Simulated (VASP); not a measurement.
# YHg (P4mm) in VASP: further runs

Runs on YHg. Level: LDA. Tasks: single point.

All numbers are computed with VASP 6.6.1; they aren't measurements. Logs are shortened: lines on timing, memory, paths and dates and some standing lists are left out, and cuts for length are marked.

### Step 1. The cell of the first run

The structure is tetragonal, space group P4mm (No. 99). Conventional cell: a = 3.682 Å, b = 3.682 Å, c = 3.682 Å, α = 90.00°, β = 90.00°, γ = 90.00°. Within 4.1 Å of Y (site symmetry 4mm) lie 8 Hg at 3.13 to 3.25 Å and 6 Y at 3.68 Å. Within 4.1 Å of Hg (site symmetry 4mm) lie 8 Y at 3.13 to 3.25 Å and 6 Hg at 3.68 Å.

### Step 2. Single point, LDA (all Y atoms moved -0.100 Å, as atom 1 along Cartesian [0 0 1])

File INCAR:

```
SYSTEM = YHg
ALGO = Fast
EDIFF = 1E-7
ENCUT = 520
ISIF = 2
ISMEAR = 0
LASPH = .True.
LCHARG = .False.
LREAL = .False.
LWAVE = .False.
NBANDS = 18
NELM = 100
PREC = Accurate
SIGMA = 0.15
```

File KPOINTS:

```
k-points
0
Gamma
  14 14 14
  0 0 0
```

File POSCAR:

```
YHg
1.0
    3.6820000000      0.0000000000      0.0000000000
    0.0000000000      3.6820000000      0.0000000000
    0.0000000000      0.0000000000      3.6820000000
Y Hg
1 1
Direct
    0.5000000000      0.5000000000      0.4728408474
    0.0000000000      0.0000000000      0.0000000000
```

Potentials or basis: VASP PAW LDA potentials, release 64 (Y_sv, Hg).

The run is started by

```console
> cat potpaw_LDA.64/Y_sv/POTCAR potpaw_LDA.64/Hg/POTCAR > POTCAR
> mpirun -np 1 vasp_std > vasp.out
```

OUTCAR:

```text
SYSTEM = YHg
   EDIFF = 1E-7
   ENCUT = 520
   ISIF = 2
   ISMEAR = 0
   LASPH = .True.
   LREAL = .False.
   NELM = 100
   PREC = Accurate

 ion  position               nearest neighbor table
   1  0.500  0.500  0.473-   2 3.13   2 3.13   2 3.13   2 3.13   2 3.25   2 3.25   2 3.25   2 3.25

   2  0.000  0.000  0.000-   1 3.13   1 3.13   1 3.13   1 3.13   1 3.25   1 3.25   1 3.25   1 3.25

  LATTYP: Found a simple cubic cell.
 ALAT       =     3.6820000000

  Lattice vectors:

 A1 = (   3.6820000000,   0.0000000000,   0.0000000000)
 A2 = (   0.0000000000,   3.6820000000,   0.0000000000)
 A3 = (   0.0000000000,   0.0000000000,   3.6820000000)

Analysis of symmetry for initial positions (statically):
=====================================================================
 Subroutine PRICEL returns:
 Original cell was already a primitive cell.

 Routine SETGRP: Setting up the symmetry group for a
 simple cubic supercell.

 Subroutine GETGRP returns: Found  8 space group operations
 (whereof  8 operations were pure point group operations)
 out of a pool of 48 trial point group operations.

The static configuration has the point symmetry C_4v.

Analysis of symmetry for dynamics (positions and initial velocities):
=====================================================================
 Subroutine PRICEL returns:
 Original cell was already a primitive cell.

 Routine SETGRP: Setting up the symmetry group for a
 simple cubic supercell.

 Subroutine GETGRP returns: Found  8 space group operations
 (whereof  8 operations were pure point group operations)
 out of a pool of 48 trial point group operations.

The dynamic configuration has the point symmetry C_4v.

 Subroutine INISYM returns: Found  8 space group operations
 (whereof  8 operations are pure point group operations),
 and found     1 'primitive' translations

----------------------------------------------------------------------------------------

                                     Primitive cell

  volume of cell :      49.9173

  direct lattice vectors                    reciprocal lattice vectors
     3.682000000  0.000000000  0.000000000     0.271591526  0.000000000  0.000000000
     0.000000000  3.682000000  0.000000000     0.000000000  0.271591526  0.000000000
     0.000000000  0.000000000  3.682000000     0.000000000  0.000000000  0.271591526

  length of vectors
     3.682000000  3.682000000  3.682000000     0.271591526  0.271591526  0.271591526

  position of ions in fractional coordinates (direct lattice)
     0.500000000  0.500000000  0.472840847
     0.000000000  0.000000000  0.000000000
[... 78 lines left out ...]
   LREAL  =      F    real-space projection
   EDIFFG = 0.1E-05   stopping-criterion for IOM
   NSW    =      0    number of steps for IOM
   IBRION =     -1    ionic relax: 0-MD 1-quasi-New 2-CG
   NFREE  =      0    steps in history (QN), initial steepest desc. (CG)
   ISIF   =      2    stress and relaxation
   ISYM   =      2    0-nonsym 1-usesym 2-fastsym
   POTIM  = 0.5000    time-step for ionic-motion
   TEBEG  =    0.0;   TEEND  =   0.0 temperature during run
   PSTRESS=    0.0 pullay stress
   NELECT =      23.0000    total number of electrons
   NUPDOWN=      -1.0000    fix difference up-down
   EMIN   =  10.00;   EMAX   =-10.00  energy-range for DOS
   EFERMI =   0.00;   METHOD = LEGACY
   ISMEAR =     0;   SIGMA  =   0.15  broadening in eV -4-tet -1-fermi 0-gaus
   EFERMI_NEDOS =   21; number of points for ismear=-14 and -15
   IALGO  =     68    algorithm
   IMIX   =      4    mixing-type and parameters
     AMIX     =   0.40;   BMIX     =  1.00
     AMIX_MAG =   1.60;   BMIX_MAG =  1.00
  volume/ion in A,a.u.               =      24.96       168.43
  Fermi-wavevector in a.u.,A,eV,Ry     =   1.264446  2.389457 21.753321  1.598824
  Thomas-Fermi vector in A             =   2.397751
   LORBIT       =      0    0 simple, 1 ext, 2 COOP (PROOUT), +10 PAW based schemes
   GGA     = CA    functional components
   LHFCALC =     F    Hartree Fock is set to
   AEXX    =    0.0000 exact exchange contribution
   IVDW    =     0    specifies the selected vdW correction
   LEPSILON=     F    determine dielectric tensor
   LRPA    =     F    only Hartree local field effects (RPA)
 non-spin polarized calculation
 RMM-DIIS sequential band-by-band and
 Gauss-broadening in eV      SIGMA  =   0.15
  energy-cutoff  :      520.00
  volume of cell :       49.92
 maximum number of plane-waves:      1376
 NGX is ok and might be reduce to    28

 number of electron      23.0000002 magnetization

 Free energy of the ion-electron system (eV)
  ---------------------------------------------------
  ext. energy  EPLUGINS =         0.00000000
  ---------------------------------------------------
  free energy    TOTEN  =        -9.18687494 eV

  energy without entropy =       -9.16284781  energy(sigma->0) =       -9.17486137

 E-fermi :   3.8449     XC(G=0): -10.8653

 val. band max:        3.8441755161   @ k =   0.2143   0.2143   0.2143
 cond. band min:       3.8528890049   @ k =   0.0000   0.0000   0.5000
 fundamental gap:      0.0087134888
 Fermi energy:         3.8448652589

 k-point     1 :       0.0000    0.0000    0.0000
  band No.  band energies     occupation
      1     -39.0820      2.00000
      2     -19.0875      2.00000
      3     -19.0875      2.00000
      4     -19.0841      2.00000
      5      -4.1519      2.00000
      6      -3.9404      2.00000
[... 481 lines left out ...]
      5      -3.8257      2.00000
      6      -3.6861      2.00000
[... 10 lines left out ...]
     17      11.0041      0.00000
     18      11.6719      0.00000

 [... further k-points ...]

------------------------ aborting loop because EDIFF is reached ----------------------------------------

  FORCE on cell =-STRESS in cart. coord.  units (eV):
  Direction    XX          YY          ZZ          XY          YZ          ZX
  --------------------------------------------------------------------------------------
  -------------------------------------------------------------------------------------
  Total       -0.9484455     -0.9484455     -0.9740398      0.0000000      0.0000000      0.0000000
  in kB      -30.4418894    -30.4418894    -31.2633791      0.0000000      0.0000000      0.0000000
  external PRESSURE =     -30.7157193 kB  Pullay stress =       0.0000000 kB

 VOLUME and BASIS-vectors are now :
 -----------------------------------------------------------------------------
  energy-cutoff  :      520.00
  volume of cell :       49.92
      direct lattice vectors                 reciprocal lattice vectors
     3.682000000  0.000000000  0.000000000     0.271591526  0.000000000  0.000000000
     0.000000000  3.682000000  0.000000000     0.000000000  0.271591526  0.000000000
     0.000000000  0.000000000  3.682000000     0.000000000  0.000000000  0.271591526

 POSITION                                       TOTAL-FORCE (eV/Angst)
 -----------------------------------------------------------------------------------
      1.84100      1.84100      1.74100         0.000000      0.000000      0.192551
      0.00000      0.00000      0.00000        -0.000000     -0.000000     -0.192551
 -----------------------------------------------------------------------------------
    total drift:                               -0.000000      0.000000     -0.000046

  FREE ENERGIE OF THE ION-ELECTRON SYSTEM (eV)
  ---------------------------------------------------
  free  energy   TOTEN  =        -9.1868749353 eV

  energy  without entropy=       -9.1628478074  energy(sigma->0) =       -9.17486137
```

Wall time 2.3 min (1 thread of Intel Xeon 6975P-C (Granite Rapids), shared host); peak memory 0.39 GiB.

What came out:

```
Free energy            : -9.1869 eV
Pressure               : -3.1 GPa
Largest force          : 0.193 eV/Å
Band gap on the k mesh : zero (an odd number of electrons rules out a gap without spin polarisation)
```

Forces in eV/Å, atoms in the order of the input:
```
Y    0.000  0.000  0.193
Hg   0.000  0.000 -0.193
```

Stress tensor (GPa, compression positive):
```
-3.04  0.00  0.00
 0.00 -3.04  0.00
 0.00  0.00 -3.13
```

Caveat: the cell differs from its parent crystal (all Y atoms moved -0.100 Å, as atom 1 along Cartesian [0 0 1]); the cell stands under tension; spin-orbit coupling is left out, which moves the levels of the heavy elements.

### Step 3. Single point, LDA (all Y atoms moved +0.050 Å, as atom 1 along Cartesian [0 0 1])

File INCAR:

```
SYSTEM = YHg
PREC     = Accurate       ! precision mode
ENCUT    = 520            ! plane-wave cutoff, eV
EDIFF    = 1E-7           ! SCF threshold, eV
ISMEAR   = 0              ! smearing method
SIGMA    = 0.15           ! smearing width, eV
LREAL    = .False.        ! projectors in reciprocal space
LASPH    = .True.         ! aspherical terms in the spheres
NELM     = 80             ! most SCF steps
ALGO     = Fast           ! electronic algorithm
ISIF     = 2              ! what is computed and relaxed
LWAVE    = .False.        ! write WAVECAR
LCHARG   = .True.         ! write CHGCAR
GGA      = CA             ! functional
LELF     = .True.         ! ELF
LVHAR    = .True.       
NBANDS   = 18             ! bands
```

File KPOINTS:

```
Automatic mesh
0
Gamma
  14 14 14
  0 0 0
```

Changes to POSCAR since step 2:

```diff
@@ -8,3 +8,3 @@
 Direct
-    0.5000000000      0.5000000000      0.4728408474
+    0.5000000000      0.5000000000      0.5135795763
     0.0000000000      0.0000000000      0.0000000000
```

Potentials or basis: VASP PAW LDA potentials, release 64 (Y_sv, Hg).

The run is started by

```console
> cat potpaw_LDA.64/Y_sv/POTCAR potpaw_LDA.64/Hg/POTCAR > POTCAR
> mpirun -np 1 vasp_std > vasp.out
```

OUTCAR:

```text
SYSTEM = YHg
   PREC = Accurate
   ENCUT = 520
   EDIFF = 1E-7
   ISMEAR = 0
   LREAL = .False.
   LASPH = .True.
   NELM = 80
   ISIF = 2
   GGA = CA

 ion  position               nearest neighbor table
   1  0.500  0.500  0.514-   2 3.16   2 3.16   2 3.16   2 3.16   2 3.22   2 3.22   2 3.22   2 3.22

   2  0.000  0.000  0.000-   1 3.16   1 3.16   1 3.16   1 3.16   1 3.22   1 3.22   1 3.22   1 3.22

  LATTYP: Found a simple cubic cell.
 ALAT       =     3.6820000000

  Lattice vectors:

 A1 = (   3.6820000000,   0.0000000000,   0.0000000000)
 A2 = (   0.0000000000,   3.6820000000,   0.0000000000)
 A3 = (   0.0000000000,   0.0000000000,   3.6820000000)

Analysis of symmetry for initial positions (statically):
=====================================================================
 Subroutine PRICEL returns:
 Original cell was already a primitive cell.

 Routine SETGRP: Setting up the symmetry group for a
 simple cubic supercell.

 Subroutine GETGRP returns: Found  8 space group operations
 (whereof  8 operations were pure point group operations)
 out of a pool of 48 trial point group operations.

The static configuration has the point symmetry C_4v.

Analysis of symmetry for dynamics (positions and initial velocities):
=====================================================================
 Subroutine PRICEL returns:
 Original cell was already a primitive cell.

 Routine SETGRP: Setting up the symmetry group for a
 simple cubic supercell.

 Subroutine GETGRP returns: Found  8 space group operations
 (whereof  8 operations were pure point group operations)
 out of a pool of 48 trial point group operations.

The dynamic configuration has the point symmetry C_4v.

 Subroutine INISYM returns: Found  8 space group operations
 (whereof  8 operations are pure point group operations),
 and found     1 'primitive' translations

----------------------------------------------------------------------------------------

                                     Primitive cell

  volume of cell :      49.9173

  direct lattice vectors                    reciprocal lattice vectors
     3.682000000  0.000000000  0.000000000     0.271591526  0.000000000  0.000000000
     0.000000000  3.682000000  0.000000000     0.000000000  0.271591526  0.000000000
     0.000000000  0.000000000  3.682000000     0.000000000  0.000000000  0.271591526

  length of vectors
     3.682000000  3.682000000  3.682000000     0.271591526  0.271591526  0.271591526

  position of ions in fractional coordinates (direct lattice)
     0.500000000  0.500000000  0.513579576
     0.000000000  0.000000000  0.000000000

  ion indices of the primitive-cell ions
   primitive index   ion index
                 1           1
                 2           2

----------------------------------------------------------------------------------------

 KPOINTS: Automatic mesh

Automatic generation of k-mesh.
 Grid dimensions read from file:
 generate k-points for:   14   14   14

 Generating k-lattice:

  Cartesian coordinates                     Fractional coordinates (reciprocal lattice)
     0.019399395  0.000000000  0.000000000     0.071428571  0.000000000  0.000000000
     0.000000000  0.019399395  0.000000000     0.000000000  0.071428571  0.000000000
     0.000000000  0.000000000  0.019399395     0.000000000  0.000000000  0.071428571

  Length of vectors
     0.019399395  0.019399395  0.019399395

  Shift w.r.t. Gamma in fractional coordinates (k-lattice)
     0.000000000  0.000000000  0.000000000

 Subroutine IBZKPT returns following result:
 ===========================================

 Found    288 irreducible k-points:

 Following reciprocal coordinates:
            Coordinates               Weight
  0.000000  0.000000  0.000000      1.000000
  0.071429  0.000000  0.000000      4.000000
  0.000000  0.000000  0.071429      2.000000
  0.142857  0.000000  0.000000      4.000000
  0.000000  0.000000  0.142857      2.000000
  0.214286  0.000000  0.000000      4.000000
[... 16 lines left out ...]
  0.071429  0.000000  0.214286      8.000000
  0.285714  0.071429  0.000000      8.000000
 [... further k-points ...]
   k-points           NKPTS =    288   k-points in BZ     NKDIM =    288   number of bands    NBANDS=     18
   number of dos      NEDOS =    301   number of ions     NIONS =      2
   total plane-waves  NPLWV =  21952
   dimension x,y,z NGX =    28 NGY =   28 NGZ =   28
   dimension x,y,z NGXF=    56 NGYF=   56 NGZF=   56
   ions per type =               1   1
   NGX,Y,Z   is equivalent  to a cutoff of  12.64, 12.64, 12.64 a.u.
   NGXF,Y,Z  is equivalent  to a cutoff of  25.28, 25.28, 25.28 a.u.
 SYSTEM =  YHg
   PREC   = accura    normal or accurate (medium, high low for compatibility)
   ISTART =      0    job   : 0-new  1-cont  2-samecut
   ICHARG =      2    charge: 1-file 2-atom 10-const
   ISPIN  =      1    spin polarized calculation?
   LNONCOLLINEAR =      F non collinear calculations
   LSORBIT =      F    spin-orbit coupling
   LASPH  =      T    aspherical Exc in radial PAW
   ENCUT  =  520.0 eV  38.22 Ry    6.18 a.u.   6.85  6.85  6.85*2*pi/ulx,y,z
   NELM   =     80;   NELMIN=  2; NELMDL= -5     # of ELM steps
   EDIFF  = 0.1E-06   stopping-criterion for ELM
   LREAL  =      F    real-space projection
   EDIFFG = 0.1E-05   stopping-criterion for IOM
   NSW    =      0    number of steps for IOM
   IBRION =     -1    ionic relax: 0-MD 1-quasi-New 2-CG
   NFREE  =      0    steps in history (QN), initial steepest desc. (CG)
   ISIF   =      2    stress and relaxation
   ISYM   =      2    0-nonsym 1-usesym 2-fastsym
   POTIM  = 0.5000    time-step for ionic-motion
   TEBEG  =    0.0;   TEEND  =   0.0 temperature during run
   PSTRESS=    0.0 pullay stress
   NELECT =      23.0000    total number of electrons
   NUPDOWN=      -1.0000    fix difference up-down
   EMIN   =  10.00;   EMAX   =-10.00  energy-range for DOS
   EFERMI =   0.00;   METHOD = LEGACY
   ISMEAR =     0;   SIGMA  =   0.15  broadening in eV -4-tet -1-fermi 0-gaus
   EFERMI_NEDOS =   21; number of points for ismear=-14 and -15
   IALGO  =     68    algorithm
   IMIX   =      4    mixing-type and parameters
     AMIX     =   0.40;   BMIX     =  1.00
     AMIX_MAG =   1.60;   BMIX_MAG =  1.00
  volume/ion in A,a.u.               =      24.96       168.43
  Fermi-wavevector in a.u.,A,eV,Ry     =   1.264446  2.389457 21.753321  1.598824
  Thomas-Fermi vector in A             =   2.397751
   LORBIT       =      0    0 simple, 1 ext, 2 COOP (PROOUT), +10 PAW based schemes
   GGA     = CA    functional components
   LHFCALC =     F    Hartree Fock is set to
   AEXX    =    0.0000 exact exchange contribution
   IVDW    =     0    specifies the selected vdW correction
   LEPSILON=     F    determine dielectric tensor
   LRPA    =     F    only Hartree local field effects (RPA)
 non-spin polarized calculation
 RMM-DIIS sequential band-by-band and
 Gauss-broadening in eV      SIGMA  =   0.15
  energy-cutoff  :      520.00
  volume of cell :       49.92
 maximum number of plane-waves:      1376
 NGX is ok and might be reduce to    28

 number of electron      23.0000003 magnetization

 Free energy of the ion-electron system (eV)
  ---------------------------------------------------
  ext. energy  EPLUGINS =         0.00000000
  ---------------------------------------------------
  free energy    TOTEN  =        -9.19410433 eV

  energy without entropy =       -9.17013697  energy(sigma->0) =       -9.18212065

 E-fermi :   3.8472     XC(G=0): -10.8666

 val. band max:        3.8469676647   @ k =   0.0000   0.0000   0.5000
 cond. band min:       3.8483926994   @ k =   0.5000   0.0000   0.0000
 fundamental gap:      0.0014250347
 Fermi energy:         3.8472321846

 k-point     1 :       0.0000    0.0000    0.0000
  band No.  band energies     occupation
      1     -39.0854      2.00000
      2     -19.0891      2.00000
      3     -19.0891      2.00000
      4     -19.0883      2.00000
      5      -4.1515      2.00000
      6      -3.9303      2.00000
[... 10 lines left out ...]
     17       8.3038      0.00000
     18       8.3146      0.00000
[... 463 lines left out ...]
 k-point    24 :       0.2857    0.0714    0.0000
  band No.  band energies     occupation
      1     -39.0742      2.00000
      2     -19.2527      2.00000
      3     -19.0908      2.00000
      4     -19.0762      2.00000
      5      -3.8190      2.00000
      6      -3.6795      2.00000
[... 10 lines left out ...]
     17      10.9970      0.00000
     18      11.6934      0.00000

 [... further k-points ...]

------------------------ aborting loop because EDIFF is reached ----------------------------------------

  FORCE on cell =-STRESS in cart. coord.  units (eV):
  Direction    XX          YY          ZZ          XY          YZ          ZX
  --------------------------------------------------------------------------------------
  -------------------------------------------------------------------------------------
  Total       -0.9961906     -0.9961906     -1.0026575      0.0000000      0.0000000      0.0000000
  in kB      -31.9743452    -31.9743452    -32.1819100      0.0000000      0.0000000      0.0000000
  external PRESSURE =     -32.0435334 kB  Pullay stress =       0.0000000 kB

 VOLUME and BASIS-vectors are now :
 -----------------------------------------------------------------------------
  energy-cutoff  :      520.00
  volume of cell :       49.92
      direct lattice vectors                 reciprocal lattice vectors
     3.682000000  0.000000000  0.000000000     0.271591526  0.000000000  0.000000000
     0.000000000  3.682000000  0.000000000     0.000000000  0.271591526  0.000000000
     0.000000000  0.000000000  3.682000000     0.000000000  0.000000000  0.271591526

 POSITION                                       TOTAL-FORCE (eV/Angst)
 -----------------------------------------------------------------------------------
      1.84100      1.84100      1.89100        -0.000000     -0.000000     -0.096491
      0.00000      0.00000      0.00000         0.000000      0.000000      0.096491
 -----------------------------------------------------------------------------------
    total drift:                               -0.000000      0.000000      0.000055

  FREE ENERGIE OF THE ION-ELECTRON SYSTEM (eV)
  ---------------------------------------------------
  free  energy   TOTEN  =        -9.1941043251 eV

  energy  without entropy=       -9.1701369716  energy(sigma->0) =       -9.18212065
```

It took 2.3 min on 1 thread of Intel Xeon 6975P-C (Granite Rapids), shared host; peak memory 0.39 GiB.

Results:

```
Free energy            : -9.1941 eV
Pressure               : -3.2 GPa
Largest force          : 0.096 eV/Å
Band gap on the k mesh : zero (an odd number of electrons rules out a gap without spin polarisation)
```

Forces in eV/Å, atoms in the order of the input:
```
Y    0.000  0.000 -0.096
Hg   0.000  0.000  0.096
```

Caveat: the cell differs from its parent crystal (all Y atoms moved +0.050 Å, as atom 1 along Cartesian [0 0 1]); the cell stands under tension; spin-orbit coupling is left out, which moves the levels of the heavy elements.
